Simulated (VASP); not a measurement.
## Co: single point with RPBE

Co:

```
Co
1.0
     0.00000    1.78807    1.78807
     1.78807    0.00000    1.78807
     1.78807    1.78807    0.00000
Co
1
Direct
  0.00000 0.00000 0.00000
```

This cell differs from its parent crystal: volume scaled by 1.08.

```
Program                : VASP 6.6.1
Task                   : single point
Functional             : RPBE
Potentials or basis    : VASP PAW PBE potentials, release 64 (Co)
Cutoff                 : 600 eV
k mesh                 : 17 × 17 × 17
Occupations            : fermi-dirac, width 0.1 eV
Spin                   : no spin polarisation
Dipole correction      : no
Further INCAR settings : ALGO = Normal; EDIFF = 1e-06; NBANDS = 10
```

| Property | Result |
| --- | --- |
| Pressure | -14.9 GPa |

Levels at points of the mesh, in eV from the Fermi level:
| k point | band 1 | band 2 | band 3 | band 4 | band 5 | band 6 | band 7 | band 8 |
| --- | --- | --- | --- | --- | --- | --- | --- | --- |
| (0.00, 0.00, 0.00) | -8.40 | -1.63 | -1.63 | -1.63 | -0.48 | -0.48 | 22.67 | 26.95 |

It took 32 s on 1 thread of Intel Xeon 8259CL, with other jobs on the host, peak memory 0.14 GiB.

Caveat: the PAW data sets were made with another functional, which shifts forces and pressure a little; the run has no spin polarisation. Spin polarisation is off, so any magnetic state and its effect on volume and gap are missing.
